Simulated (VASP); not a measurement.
# ZnSe (zincblende type) (F-43m) in VASP: further runs

ZnSe (zincblende type) is run at these levels: LDA; tasks: single point.

All numbers are computed with VASP 6.6.1; they aren't measurements. Logs are shortened: lines on timing, memory, paths and dates and some standing lists are left out, and cuts for length are marked.

**1. The cell of the first run**

Symmetry: F-43m, No. 216, cubic system. The conventional cell has a = 5.169 Å, b = 5.169 Å, c = 5.169 Å, α = 90.00°, β = 90.00°, γ = 90.00°. Zn (site symmetry -43m) has 4 Se at 2.24 Å within 3.0 Å. Within 3.0 Å of Se (site symmetry -43m) lie 4 Zn at 2.24 Å.

**2. Single point, LDA (17.26 Å³/atom)**

Input file INCAR:

```
PREC     = Accurate       # precision mode
ENCUT    = 500            # plane-wave cutoff, eV
EDIFF    = 1E-6           # SCF threshold, eV
ISMEAR   = -1             # smearing method
SIGMA    = 0.08           # smearing width, eV
LREAL    = False          # projectors in reciprocal space
LASPH    = True           # aspherical terms in the spheres
NELM     = 120            # most SCF steps
ALGO     = Normal         # electronic algorithm
ISIF     = 2              # what is computed and relaxed
LWAVE    = False          # write WAVECAR
LCHARG   = False          # write CHGCAR
NBANDS   = 16             # bands
GGA_COMPAT= False
```

Input file KPOINTS:

```
Automatic mesh
0
Gamma
  11 11 11
```

Input file POSCAR:

```
ZnSe
1.0
    0.0000000000      2.5843459403      2.5843459403
    2.5843459403      0.0000000000      2.5843459403
    2.5843459403      2.5843459403      0.0000000000
Zn Se
1 1
Direct
    0.0000000000      0.0000000000      0.0000000000
    0.2500000000      0.2500000000      0.2500000000
```

Potentials or basis: VASP PAW LDA potentials, release 64 (Zn, Se).

Run with:

```sh
$ cat potpaw_LDA.64/Zn/POTCAR potpaw_LDA.64/Se/POTCAR > POTCAR
$ mpirun -np 1 vasp_std > vasp.out
```

OUTCAR:

```text
PREC = Accurate
   ENCUT = 500
   EDIFF = 1E-6
   ISMEAR = -1
   LREAL = False
   LASPH = True
   NELM = 120
   ISIF = 2

 ion  position               nearest neighbor table
   1  0.000  0.000  0.000-   2 2.24   2 2.24   2 2.24   2 2.24
   2  0.250  0.250  0.250-   1 2.24   1 2.24   1 2.24   1 2.24

  LATTYP: Found a face centered cubic cell.
 ALAT       =     5.1686918806

  Lattice vectors:

 A1 = (   0.0000000000,   2.5843459403,   2.5843459403)
 A2 = (   2.5843459403,   0.0000000000,   2.5843459403)
 A3 = (   2.5843459403,   2.5843459403,   0.0000000000)

Analysis of symmetry for initial positions (statically):
=====================================================================
 Subroutine PRICEL returns:
 Original cell was already a primitive cell.

 Routine SETGRP: Setting up the symmetry group for a
 face centered cubic supercell.

 Subroutine GETGRP returns: Found 24 space group operations
 (whereof 24 operations were pure point group operations)
 out of a pool of 48 trial point group operations.

The static configuration has the point symmetry T_d .

Analysis of symmetry for dynamics (positions and initial velocities):
=====================================================================
 Subroutine PRICEL returns:
 Original cell was already a primitive cell.

 Routine SETGRP: Setting up the symmetry group for a
 face centered cubic supercell.

 Subroutine GETGRP returns: Found 24 space group operations
 (whereof 24 operations were pure point group operations)
 out of a pool of 48 trial point group operations.

The dynamic configuration has the point symmetry T_d .

 Subroutine INISYM returns: Found 24 space group operations
 (whereof 24 operations are pure point group operations),
 and found     1 'primitive' translations

----------------------------------------------------------------------------------------

                                     Primitive cell

  volume of cell :      34.5209

  direct lattice vectors                    reciprocal lattice vectors
     0.000000000  2.584345940  2.584345940    -0.193472550  0.193472550  0.193472550
     2.584345940  0.000000000  2.584345940     0.193472550 -0.193472550  0.193472550
     2.584345940  2.584345940  0.000000000     0.193472550  0.193472550 -0.193472550

  length of vectors
     3.654817079  3.654817079  3.654817079     0.335104287  0.335104287  0.335104287

  position of ions in fractional coordinates (direct lattice)
[... 72 lines left out ...]
   ICHARG =      2    charge: 1-file 2-atom 10-const
   ISPIN  =      1    spin polarized calculation?
   LNONCOLLINEAR =      F non collinear calculations
   LSORBIT =      F    spin-orbit coupling
   LASPH  =      T    aspherical Exc in radial PAW
   ENCUT  =  500.0 eV  36.75 Ry    6.06 a.u.   6.66  6.66  6.66*2*pi/ulx,y,z
   NELM   =    120;   NELMIN=  2; NELMDL= -5     # of ELM steps
   EDIFF  = 0.1E-05   stopping-criterion for ELM
   LREAL  =      F    real-space projection
   EDIFFG = 0.1E-04   stopping-criterion for IOM
   NSW    =      0    number of steps for IOM
   IBRION =     -1    ionic relax: 0-MD 1-quasi-New 2-CG
   NFREE  =      0    steps in history (QN), initial steepest desc. (CG)
   ISIF   =      2    stress and relaxation
   ISYM   =      2    0-nonsym 1-usesym 2-fastsym
   POTIM  = 0.5000    time-step for ionic-motion
   TEBEG  =    0.0;   TEEND  =   0.0 temperature during run
   PSTRESS=    0.0 pullay stress
   NELECT =      18.0000    total number of electrons
   NUPDOWN=      -1.0000    fix difference up-down
   EMIN   =  10.00;   EMAX   =-10.00  energy-range for DOS
   EFERMI =   0.00;   METHOD = LEGACY
   ISMEAR =    -1;   SIGMA  =   0.08  broadening in eV -4-tet -1-fermi 0-gaus
   EFERMI_NEDOS =   21; number of points for ismear=-14 and -15
   IALGO  =     38    algorithm
   IMIX   =      4    mixing-type and parameters
     AMIX     =   0.40;   BMIX     =  1.00
     AMIX_MAG =   1.60;   BMIX_MAG =  1.00
  volume/ion in A,a.u.               =      17.26       116.48
  Fermi-wavevector in a.u.,A,eV,Ry     =   1.317665  2.490026 23.622995  1.736241
  Thomas-Fermi vector in A             =   2.447690
   LORBIT       =      0    0 simple, 1 ext, 2 COOP (PROOUT), +10 PAW based schemes
   GGA     = CA    functional components
   LHFCALC =     F    Hartree Fock is set to
   AEXX    =    0.0000 exact exchange contribution
   IVDW    =     0    specifies the selected vdW correction
   LEPSILON=     F    determine dielectric tensor
   LRPA    =     F    only Hartree local field effects (RPA)
 non-spin polarized calculation
  energy-cutoff  :      500.00
  volume of cell :       34.52
 maximum number of plane-waves:       899
   NGX = 13   NGY = 13   NGZ = 13

 number of electron      17.9999989 magnetization

 Free energy of the ion-electron system (eV)
  ---------------------------------------------------
  ext. energy  EPLUGINS =         0.00000000
  ---------------------------------------------------
  free energy    TOTEN  =        -6.75996006 eV

  energy without entropy =       -6.75996001  energy(sigma->0) =       -6.75996004

 E-fermi :   5.4415     XC(G=0): -10.9839

 val. band max:        4.3841402183   @ k =   0.0000   0.0000   0.0000
 cond. band min:       6.4933642596   @ k =   0.4545   0.4545   0.0000
 fundamental gap:      2.1092240413
 Fermi energy:         5.4415263072

 k-point     1 :       0.0000    0.0000    0.0000
  band No.  band energies     occupation
      1     -11.1115      2.00000
      2      -3.7261      2.00000
      3      -3.7261      2.00000
      4      -3.7261      2.00000
      5      -3.0721      2.00000
      6      -3.0721      2.00000
[... 433 lines left out ...]
      3      -3.6037      2.00000
      4      -3.6027      2.00000
      5      -3.1089      2.00000
      6      -3.0351      2.00000
[... 8 lines left out ...]
     15      16.9329      0.00000
     16      18.4915      0.00000

 [... further k-points ...]
[... 5 lines left out ...]
  --------------------------------------------------------------------------------------
  -------------------------------------------------------------------------------------
  Total        5.8945868      5.8945868      5.8945868      0.0000000      0.0000000      0.0000000
  in kB      273.5785303    273.5785303    273.5785303      0.0000000      0.0000000      0.0000000
  external PRESSURE =     273.5785303 kB  Pullay stress =       0.0000000 kB

 VOLUME and BASIS-vectors are now :
 -----------------------------------------------------------------------------
  energy-cutoff  :      500.00
  volume of cell :       34.52
      direct lattice vectors                 reciprocal lattice vectors
     0.000000000  2.584345940  2.584345940    -0.193472550  0.193472550  0.193472550
     2.584345940  0.000000000  2.584345940     0.193472550 -0.193472550  0.193472550
     2.584345940  2.584345940  0.000000000     0.193472550  0.193472550 -0.193472550

 POSITION                                       TOTAL-FORCE (eV/Angst)
 -----------------------------------------------------------------------------------
      0.00000      0.00000      0.00000        -0.000000     -0.000000     -0.000000
      1.29217      1.29217      1.29217         0.000000      0.000000      0.000000
 -----------------------------------------------------------------------------------
    total drift:                                0.000001      0.000001      0.000001

  FREE ENERGIE OF THE ION-ELECTRON SYSTEM (eV)
  ---------------------------------------------------
  free  energy   TOTEN  =        -6.7599600598 eV

  energy  without entropy=       -6.7599600102  energy(sigma->0) =       -6.75996004
```

stdout:

```text
POSCAR found type information on POSCAR ZnSe
 POSCAR found :  2 types and       2 ions
 scaLAPACK will be used
 LDA part: xc-table for (Slater(with rela. corr.)+CA(PZ))
 , standard interpolation
 POSCAR, INCAR and KPOINTS ok, starting setup
 FFT: planning ... GRIDC
 FFT: planning ... GRID_SOFT
 FFT: planning ... GRID
 WAVECAR not read
 entering main loop
```

It took 42 s on 1 thread of Intel Xeon 8259CL, shared host; peak memory 0.16 GiB.

Results:

```yaml
Free_energy: -6.7600 eV
Pressure: 27.4 GPa
Band_gap_on_the_k_mesh: 2.11 eV (least direct gap 2.31 eV)
```

Caveat: the cell stands under pressure; an odd mesh through Γ misses points on the zone boundary, where band edges can lie.

**3. Single point, LDA (17.26 Å³/atom)**

Input file INCAR:

```
SYSTEM = ZnSe
PREC = Accurate
ENCUT = 500
EDIFF = 1E-6
ISMEAR = -1
SIGMA = 0.08
LREAL = .FALSE.
LASPH = .TRUE.
NELM = 120
ALGO = Normal
ISIF = 2
LWAVE = .FALSE.
LCHARG = .FALSE.
NBANDS = 16
GGA_COMPAT = .FALSE.
```

Input file KPOINTS:

```
regular mesh
0
G
  11 11 11
  0 0 0
```

POSCAR is that of step 2.

Potentials or basis: VASP PAW LDA potentials, release 64 (Zn, Se).

Run with:

```sh
$ cat potpaw_LDA.64/Zn/POTCAR potpaw_LDA.64/Se/POTCAR > POTCAR
$ mpirun -np 1 vasp_std > vasp.out
```

OUTCAR:

```text
SYSTEM = ZnSe
   PREC = Accurate
   ENCUT = 500
   EDIFF = 1E-6
   ISMEAR = -1
   LREAL = .FALSE.
   LASPH = .TRUE.
   NELM = 120
   ISIF = 2

 ion  position               nearest neighbor table
   1  0.000  0.000  0.000-   2 2.24   2 2.24   2 2.24   2 2.24
   2  0.250  0.250  0.250-   1 2.24   1 2.24   1 2.24   1 2.24

  LATTYP: Found a face centered cubic cell.
 ALAT       =     5.1686918806

  Lattice vectors:

 A1 = (   0.0000000000,   2.5843459403,   2.5843459403)
 A2 = (   2.5843459403,   0.0000000000,   2.5843459403)
[... 624 lines left out ...]
      4      -3.6027      2.00000
      5      -3.1089      2.00000
      6      -3.0351      2.00000
[... 8 lines left out ...]
     15      16.9329      0.00000
     16      18.4915      0.00000

 [... further k-points ...]
[... 5 lines left out ...]
  --------------------------------------------------------------------------------------
  -------------------------------------------------------------------------------------
  Total        5.8945868      5.8945868      5.8945868      0.0000000      0.0000000      0.0000000
  in kB      273.5785303    273.5785303    273.5785303      0.0000000      0.0000000      0.0000000
  external PRESSURE =     273.5785303 kB  Pullay stress =       0.0000000 kB

 VOLUME and BASIS-vectors are now :
 -----------------------------------------------------------------------------
  energy-cutoff  :      500.00
  volume of cell :       34.52
      direct lattice vectors                 reciprocal lattice vectors
     0.000000000  2.584345940  2.584345940    -0.193472550  0.193472550  0.193472550
     2.584345940  0.000000000  2.584345940     0.193472550 -0.193472550  0.193472550
     2.584345940  2.584345940  0.000000000     0.193472550  0.193472550 -0.193472550

 POSITION                                       TOTAL-FORCE (eV/Angst)
 -----------------------------------------------------------------------------------
      0.00000      0.00000      0.00000        -0.000000     -0.000000     -0.000000
      1.29217      1.29217      1.29217         0.000000      0.000000      0.000000
 -----------------------------------------------------------------------------------
    total drift:                                0.000001      0.000001      0.000001

  FREE ENERGIE OF THE ION-ELECTRON SYSTEM (eV)
  ---------------------------------------------------
  free  energy   TOTEN  =        -6.7599600598 eV

  energy  without entropy=       -6.7599600102  energy(sigma->0) =       -6.75996004
```

OSZICAR:

```text
N       E                     dE             d eps       ncg     rms          rms(c)
DAV:   1     0.877844627193E+02    0.87784E+02   -0.87397E+03  1800   0.135E+03
DAV:   2    -0.192131100560E+01   -0.89706E+02   -0.84235E+02  1944   0.266E+02
DAV:   3    -0.711449324709E+01   -0.51932E+01   -0.51734E+01  2216   0.624E+01
DAV:   4    -0.715136168502E+01   -0.36868E-01   -0.36866E-01  2096   0.541E+00
DAV:   5    -0.715151500265E+01   -0.15332E-03   -0.15332E-03  2328   0.339E-01    0.841E+00
DAV:   6    -0.681172394462E+01    0.33979E+00   -0.62161E-01  2392   0.303E+01    0.600E+00
DAV:   7    -0.676725032069E+01    0.44474E-01   -0.23376E-01  2296   0.532E+00    0.235E+00
DAV:   8    -0.676080150384E+01    0.64488E-02   -0.68421E-03  2848   0.176E+00    0.504E-01
DAV:   9    -0.675997106393E+01    0.83044E-03   -0.16758E-03  1984   0.365E-01    0.636E-02
DAV:  10    -0.675995713874E+01    0.13925E-04   -0.14463E-04  2256   0.140E-01    0.463E-02
DAV:  11    -0.675996036223E+01   -0.32235E-05   -0.75232E-06  2072   0.319E-02    0.152E-02
DAV:  12    -0.675996005976E+01    0.30246E-06   -0.13326E-06  1688   0.205E-02
   1 F= -.67599601E+01 E0= -.67599600E+01  d E =-.495232E-07
```

stdout:

```text
POSCAR found type information on POSCAR ZnSe
 POSCAR found :  2 types and       2 ions
 scaLAPACK will be used
 LDA part: xc-table for (Slater(with rela. corr.)+CA(PZ))
 , standard interpolation
 POSCAR, INCAR and KPOINTS ok, starting setup
 FFT: planning ... GRIDC
 FFT: planning ... GRID_SOFT
 FFT: planning ... GRID
 WAVECAR not read
 entering main loop
```

Wall time 41 s (1 thread of Intel Xeon 8259CL, shared host); peak memory 0.16 GiB.

What came out:

| Item | Value |
| --- | --- |
| Free energy | -6.7600 eV |
| Pressure | 27.4 GPa |
| Band gap on the k mesh | 2.11 eV (least direct gap 2.31 eV) |

Caveat: the cell stands under pressure; an odd mesh through Γ misses points on the zone boundary, where band edges can lie.

**4. Single point, LDA (18.99 Å³/atom)**

This run uses another cell than the first one, of 18.99 Å³/atom.

Input file INCAR:

```
SYSTEM = ZnSe
PREC = Accurate
ENCUT = 500
EDIFF = 1E-6
ISMEAR = -1
SIGMA = 0.08
LREAL = .False.
LASPH = .True.
NELM = 120
ALGO = Normal
ISIF = 2
LWAVE = .False.
LCHARG = .False.
GGA = CA
NBANDS = 16
GGA_COMPAT = .False.
```

Input file KPOINTS:

```
regular mesh
0
Gamma
  11 11 11
  0 0 0
```

Input file POSCAR:

```
ZnSe
1.0
    0.0000000000      2.6677689256      2.6677689256
    2.6677689256      0.0000000000      2.6677689256
    2.6677689256      2.6677689256      0.0000000000
Zn Se
1 1
Direct
    0.0000000000      0.0000000000      0.0000000000
    0.2500000000      0.2500000000      0.2500000000
```

Run with:

```sh
$ cat potpaw_LDA.64/Zn/POTCAR potpaw_LDA.64/Se/POTCAR > POTCAR
$ mpirun -np 1 vasp_std > vasp.out
```

It took 39 s on 1 thread of Intel Xeon 8259CL, shared host; peak memory 0.16 GiB.

Results (log left out):

- Free energy: -7.1816 eV
- Pressure: 12.8 GPa
- Band gap on the k mesh: 1.86 eV

Levels at points of the mesh, in eV from the valence-band top:
```
           k point  band 5  band 6  band 7  band 8  band 9  band 10  band 11  band 12  band 13  band 14
(0.00, 0.00, 0.00)   -6.97   -6.97    0.00    0.00    0.00     1.86     5.60     5.60     5.60    10.36
```

Caveat: the cell stands under pressure.

**5. Single point, LDA (20.28 Å³/atom)**

This run uses another cell than the first one, of 20.28 Å³/atom.

Input file INCAR:

```
ALGO = Normal ; EDIFF = 1E-6
ENCUT = 500 ; GGA = CA
GGA_COMPAT = F ; ISIF = 2
ISMEAR = -1 ; LASPH = T
LCHARG = F ; LREAL = F
LWAVE = F ; NBANDS = 16
NELM = 120 ; PREC = Accurate
SIGMA = 0.08
```

Input file KPOINTS:

```
k-points
0
Gamma
  11 11 11
```

Input file POSCAR:

```
ZnSe
1.0
    0.0000000000      2.7270719940      2.7270719940
    2.7270719940      0.0000000000      2.7270719940
    2.7270719940      2.7270719940      0.0000000000
Zn Se
1 1
Direct
    0.0000000000      0.0000000000      0.0000000000
    0.2500000000      0.2500000000      0.2500000000
```

Run with:

```sh
$ cat potpaw_LDA.64/Zn/POTCAR potpaw_LDA.64/Se/POTCAR > POTCAR
$ mpirun -np 1 vasp_std > vasp.out
```

It took 46 s on 1 thread of Intel Xeon 8259CL, shared host; peak memory 0.16 GiB.

Results (log left out):

| Quantity | Value |
| --- | --- |
| Free energy | -7.3270 eV |
| Pressure | 5.5 GPa |
| Band gap on the k mesh | 1.56 eV |

Levels at points of the mesh, in eV from the valence-band top:
| k point | band 5 | band 6 | band 7 | band 8 | band 9 | band 10 | band 11 | band 12 | band 13 | band 14 |
| --- | --- | --- | --- | --- | --- | --- | --- | --- | --- | --- |
| (0.00, 0.00, 0.00) | -6.70 | -6.70 | 0.00 | 0.00 | 0.00 | 1.56 | 5.65 | 5.65 | 5.65 | 10.10 |

Caveat: the cell stands under pressure.

**6. Summary**

| cell | gap on the mesh (eV) | pressure (GPa) |
| --- | --- | --- |
| a = 3.655 Å, angles 60.0°, 2 atoms | 2.11 | 27.4 |
| a = 3.773 Å, angles 60.0°, 2 atoms | 1.86 | 12.8 |
| a = 3.857 Å, angles 60.0°, 2 atoms | 1.56 | 5.5 |

Alike in all rows: task single point; level LDA; potentials or basis VASP PAW LDA potentials, release 64 (Zn, Se); no spin polarisation; k mesh 11 × 11 × 11; cutoff (eV) 500; smearing fermi-dirac 0.08 eV.

Caveats: the cell stands under pressure; an odd mesh through Γ misses points on the zone boundary, where band edges can lie (at least some runs).

Total energies depend on the potentials used, so only differences within one code and one set of settings carry meaning.
